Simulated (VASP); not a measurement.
# K (P-1) in VASP: single point with PBEsol

Aim: the single point of K with PBEsol.

All numbers are computed with VASP 6.6.1; they aren't measurements. Logs are shortened: lines on timing, memory, paths and dates and some standing lists are left out, and cuts for length are marked.

### Step 1. The cell of the first run

The typed cell holds 2 atoms: a = 4.612 Å, b = 4.528 Å, c = 7.467 Å, α = 89.38°, β = 91.31°, γ = 118.41°.

### Step 2. Single point, PBEsol (atoms moved at random and the cell strained at random)

Contents of INCAR:

```
SYSTEM = K
PREC = Accurate
ENCUT = 520
EDIFF = 1E-7
ISMEAR = 0
SIGMA = 0.1
LREAL = .False.
LASPH = .True.
NELM = 80
ALGO = Fast
ISIF = 2
LWAVE = .False.
LCHARG = .False.
GGA = PS
NBANDS = 16
```

Contents of KPOINTS:

```
regular mesh
0
Gamma
  10 10 6
  0 0 0
```

Contents of POSCAR:

```
K
1.0
    2.3803592292     -3.9497927140     -0.0522760156
    2.2994070202      3.9010334670      0.0243857263
   -0.0446834846      0.0739777272      7.4669071279
K
2
Direct
    0.8187443946      0.1995782838      0.2507335059
    0.1812556054      0.8004217162      0.7492664941
```

Potentials or basis: VASP PAW PBE potentials, release 64 (K_sv).

Run with:

```sh
$ cat potpaw_PBE.64/K_sv/POTCAR > POTCAR
$ mpirun -np 1 vasp_std > vasp.out
```

OUTCAR:

```text
SYSTEM = K
   PREC = Accurate
   ENCUT = 520
   EDIFF = 1E-7
   ISMEAR = 0
   LREAL = .False.
   LASPH = .True.
   NELM = 80
   ISIF = 2
   GGA = PS

 ion  position               nearest neighbor table
   1  0.819  0.200  0.251-
   2  0.181  0.800  0.749-

  LATTYP: Found a triclinic cell.
 ALAT       =     4.6119090760
 B/A-ratio  =     0.9818813081
 C/A-ratio  =     1.6191575223
 COS(alpha) =     0.0108806706
 COS(beta)  =     0.0229071549
 COS(gamma) =     0.4757698951

  Lattice vectors:

 A1 = (   2.3803592292,  -3.9497927140,  -0.0522760156)
 A2 = (  -2.2994070202,  -3.9010334670,  -0.0243857263)
 A3 = (   0.0446834846,  -0.0739777272,  -7.4669071279)

Analysis of symmetry for initial positions (statically):
=====================================================================
 Subroutine PRICEL returns:
 Original cell was already a primitive cell.

 Routine SETGRP: Setting up the symmetry group for a
 triclinic supercell.

 Subroutine GETGRP returns: Found  2 space group operations
 (whereof  2 operations were pure point group operations)
 out of a pool of  2 trial point group operations.

The static configuration has the point symmetry S_2 .

Analysis of symmetry for dynamics (positions and initial velocities):
=====================================================================
 Subroutine PRICEL returns:
 Original cell was already a primitive cell.

 Routine SETGRP: Setting up the symmetry group for a
 triclinic supercell.

 Subroutine GETGRP returns: Found  2 space group operations
 (whereof  2 operations were pure point group operations)
 out of a pool of  2 trial point group operations.

The dynamic configuration has the point symmetry S_2 .

 Subroutine INISYM returns: Found  2 space group operations
 (whereof  2 operations are pure point group operations),
 and found     1 'primitive' translations

----------------------------------------------------------------------------------------

                                     Primitive cell

  volume of cell :     137.1345

  direct lattice vectors                    reciprocal lattice vectors
     2.380359229 -3.949792714 -0.052276016     0.212396276 -0.125209573  0.002511525
     2.299407020  3.901033467  0.024385726     0.215036148  0.129592403  0.000002895
    -0.044683485  0.073977727  7.466907128     0.000784718 -0.001299824  0.133941832

  length of vectors
     4.611909076  4.528347316  7.467407273     0.246568292  0.251067194  0.133950438

  position of ions in fractional coordinates (direct lattice)
     0.818744395  0.199578284  0.250733506
     0.181255605  0.800421716  0.749266494

  ion indices of the primitive-cell ions
   primitive index   ion index
                 1           1
                 2           2

----------------------------------------------------------------------------------------

 KPOINTS: regular mesh

Automatic generation of k-mesh.
 Grid dimensions read from file:
 generate k-points for:   10   10    6

 Generating k-lattice:

  Cartesian coordinates                     Fractional coordinates (reciprocal lattice)
     0.021239628 -0.012520957  0.000251153     0.100000000  0.000000000  0.000000000
     0.021503615  0.012959240  0.000000289     0.000000000  0.100000000  0.000000000
     0.000130786 -0.000216637  0.022323639     0.000000000  0.000000000  0.166666667

  Length of vectors
     0.024656829  0.025106719  0.022325073

  Shift w.r.t. Gamma in fractional coordinates (k-lattice)
     0.000000000  0.000000000  0.000000000

 Subroutine IBZKPT returns following result:
 ===========================================

 Found    304 irreducible k-points:

 Following reciprocal coordinates:
            Coordinates               Weight
  0.000000  0.000000  0.000000      1.000000
  0.100000 -0.000000  0.000000      2.000000
  0.200000 -0.000000  0.000000      2.000000
  0.300000 -0.000000  0.000000      2.000000
  0.400000 -0.000000  0.000000      2.000000
  0.500000 -0.000000 -0.000000      1.000000
[... 16 lines left out ...]
 -0.400000  0.200000 -0.000000      2.000000
 -0.300000  0.200000 -0.000000      2.000000
 [... further k-points ...]
   k-points           NKPTS =    304   k-points in BZ     NKDIM =    304   number of bands    NBANDS=     16
   number of dos      NEDOS =    301   number of ions     NIONS =      2
   total plane-waves  NPLWV =  72576
   dimension x,y,z NGX =    36 NGY =   36 NGZ =   56
   dimension x,y,z NGXF=    72 NGYF=   72 NGZF=  112
   ions per type =               2
   NGX,Y,Z   is equivalent  to a cutoff of  12.98, 13.22, 12.47 a.u.
   NGXF,Y,Z  is equivalent  to a cutoff of  25.95, 26.43, 24.93 a.u.
 SYSTEM =  K
   PREC   = accura    normal or accurate (medium, high low for compatibility)
   ISTART =      0    job   : 0-new  1-cont  2-samecut
   ICHARG =      2    charge: 1-file 2-atom 10-const
   ISPIN  =      1    spin polarized calculation?
   LNONCOLLINEAR =      F non collinear calculations
   LSORBIT =      F    spin-orbit coupling
   LASPH  =      T    aspherical Exc in radial PAW
   ENCUT  =  520.0 eV  38.22 Ry    6.18 a.u.   8.58  8.42 13.88*2*pi/ulx,y,z
   NELM   =     80;   NELMIN=  2; NELMDL= -5     # of ELM steps
   EDIFF  = 0.1E-06   stopping-criterion for ELM
   LREAL  =      F    real-space projection
   EDIFFG = 0.1E-05   stopping-criterion for IOM
   NSW    =      0    number of steps for IOM
   IBRION =     -1    ionic relax: 0-MD 1-quasi-New 2-CG
   NFREE  =      0    steps in history (QN), initial steepest desc. (CG)
   ISIF   =      2    stress and relaxation
   ISYM   =      2    0-nonsym 1-usesym 2-fastsym
   POTIM  = 0.5000    time-step for ionic-motion
   TEBEG  =    0.0;   TEEND  =   0.0 temperature during run
   PSTRESS=    0.0 pullay stress
   NELECT =      18.0000    total number of electrons
   NUPDOWN=      -1.0000    fix difference up-down
   EMIN   =  10.00;   EMAX   =-10.00  energy-range for DOS
   EFERMI =   0.00;   METHOD = LEGACY
   ISMEAR =     0;   SIGMA  =   0.10  broadening in eV -4-tet -1-fermi 0-gaus
   EFERMI_NEDOS =   21; number of points for ismear=-14 and -15
   IALGO  =     68    algorithm
   IMIX   =      4    mixing-type and parameters
     AMIX     =   0.40;   BMIX     =  1.00
     AMIX_MAG =   1.60;   BMIX_MAG =  1.00
  volume/ion in A,a.u.               =      68.57       462.71
  Fermi-wavevector in a.u.,A,eV,Ry     =   0.831987  1.572228  9.417996  0.692203
  Thomas-Fermi vector in A             =   1.944967
   LORBIT       =      0    0 simple, 1 ext, 2 COOP (PROOUT), +10 PAW based schemes
   GGA     = PS    functional components
   LHFCALC =     F    Hartree Fock is set to
   AEXX    =    0.0000 exact exchange contribution
   IVDW    =     0    specifies the selected vdW correction
   LEPSILON=     F    determine dielectric tensor
   LRPA    =     F    only Hartree local field effects (RPA)
 non-spin polarized calculation
 RMM-DIIS sequential band-by-band and
 Gauss-broadening in eV      SIGMA  =   0.10
  energy-cutoff  :      520.00
  volume of cell :      137.13
 maximum number of plane-waves:      3722
 NGX is ok and might be reduce to    36
   NGX = 17   NGY = 17   NGZ = 27

 number of electron      17.9999999 magnetization

 Free energy of the ion-electron system (eV)
  ---------------------------------------------------
  ext. energy  EPLUGINS =         0.00000000
  ---------------------------------------------------
  free energy    TOTEN  =        -2.26668594 eV

  energy without entropy =       -2.25967706  energy(sigma->0) =       -2.26318150

 E-fermi :  -0.0248     XC(G=0):  -5.8736

 val. band max:       -0.0277064376   @ k =  -0.3000   0.5000   0.3333
 cond. band min:      -0.0237346394   @ k =   0.1000  -0.2000   0.1667
 fundamental gap:      0.0039717982
 Fermi energy:        -0.0248196672

 k-point     1 :       0.0000    0.0000    0.0000
  band No.  band energies     occupation
      1     -31.9608      2.00000
      2     -31.9550      2.00000
      3     -15.5563      2.00000
      4     -15.4846      2.00000
      5     -15.4710      2.00000
      6     -15.4664      2.00000
[... 8 lines left out ...]
     15       4.4823      0.00000
     16       4.7331      0.00000

 k-point     2 :       0.1000   -0.0000    0.0000
  band No.  band energies     occupation
      1     -31.9603      2.00000
      2     -31.9548      2.00000
      3     -15.5535      2.00000
      4     -15.4888      2.00000
      5     -15.4745      2.00000
      6     -15.4721      2.00000
[... 8 lines left out ...]
     15       4.4836      0.00000
     16       4.5738      0.00000

 k-point     3 :       0.2000   -0.0000    0.0000
  band No.  band energies     occupation
      1     -31.9592      2.00000
      2     -31.9544      2.00000
      3     -15.5456      2.00000
      4     -15.5016      2.00000
      5     -15.4884      2.00000
      6     -15.4801      2.00000
[... 8 lines left out ...]
     15       4.4583      0.00000
     16       4.7322      0.00000

 k-point     4 :       0.3000   -0.0000    0.0000
  band No.  band energies     occupation
      1     -31.9577      2.00000
      2     -31.9540      2.00000
      3     -15.5344      2.00000
      4     -15.5190      2.00000
      5     -15.5073      2.00000
      6     -15.4860      2.00000
[... 8 lines left out ...]
     15       4.4737      0.00000
     16       4.6932      0.00000
[... 324 lines left out ...]
 k-point    22 :       0.5000    0.2000    0.0000
  band No.  band energies     occupation
      1     -31.9558      2.00000
      2     -31.9532      2.00000
      3     -15.5297      2.00000
      4     -15.5218      2.00000
      5     -15.5202      2.00000
      6     -15.5034      2.00000
[... 8 lines left out ...]
     15       3.5313      0.00000
     16       4.5445      0.00000

 k-point    23 :      -0.4000    0.2000   -0.0000
  band No.  band energies     occupation
      1     -31.9570      2.00000
      2     -31.9532      2.00000
      3     -15.5326      2.00000
      4     -15.5190      2.00000
      5     -15.5153      2.00000
      6     -15.4967      2.00000
[... 8 lines left out ...]
     15       3.7362      0.00000
     16       4.8185      0.00000

 k-point    24 :      -0.3000    0.2000   -0.0000
  band No.  band energies     occupation
      1     -31.9582      2.00000
      2     -31.9536      2.00000
      3     -15.5418      2.00000
      4     -15.5074      2.00000
      5     -15.5025      2.00000
      6     -15.4924      2.00000
[... 8 lines left out ...]
     15       4.0415      0.00000
     16       4.5824      0.00000

 [... further k-points ...]

------------------------ aborting loop because EDIFF is reached ----------------------------------------

  FORCE on cell =-STRESS in cart. coord.  units (eV):
  Direction    XX          YY          ZZ          XY          YZ          ZX
  --------------------------------------------------------------------------------------
  -------------------------------------------------------------------------------------
  Total        0.1539712      0.0702835      0.1287805      0.0619287     -0.0137127      0.0231468
  in kB        1.7988850      0.8211407      1.5045759      0.7235291     -0.1602092      0.2704301
  external PRESSURE =       1.3748672 kB  Pullay stress =       0.0000000 kB

 VOLUME and BASIS-vectors are now :
 -----------------------------------------------------------------------------
  energy-cutoff  :      520.00
  volume of cell :      137.13
      direct lattice vectors                 reciprocal lattice vectors
     2.380359229 -3.949792714 -0.052276016     0.212396276 -0.125209573  0.002511525
     2.299407020  3.901033467  0.024385726     0.215036148  0.129592403  0.000002895
    -0.044683485  0.073977727  7.466907128     0.000784718 -0.001299824  0.133941832

 POSITION                                       TOTAL-FORCE (eV/Angst)
 -----------------------------------------------------------------------------------
      2.39661     -2.43676      1.83427        -0.014987     -0.012240     -0.005220
      2.23847      2.46198      5.60475         0.014987      0.012240      0.005220
 -----------------------------------------------------------------------------------
    total drift:                                0.000000      0.000000      0.000000

  FREE ENERGIE OF THE ION-ELECTRON SYSTEM (eV)
  ---------------------------------------------------
  free  energy   TOTEN  =        -2.2666859357 eV

  energy  without entropy=       -2.2596770571  energy(sigma->0) =       -2.26318150
```

Run time: 9.1 min. Hardware: 1 thread of Intel Xeon Platinum 8375C at 2.90GHz (Ice Lake), shared host; peak memory 0.64 GiB.

Results:

```yaml
Free_energy: -2.2667 eV
Pressure: 0.1 GPa
Largest_force: 0.020 eV/Å
Band_gap_on_the_k_mesh: zero (bands 9 and 10 overlap by 2.44 eV)
```

Forces in eV/Å, atoms in the order of the input:
```
K   -0.015 -0.012 -0.005
K    0.015  0.012  0.005
```

Caveat: the cell differs from its parent crystal (atoms moved at random and the cell strained at random); the PAW data sets were made with another functional, which shifts forces and pressure a little.
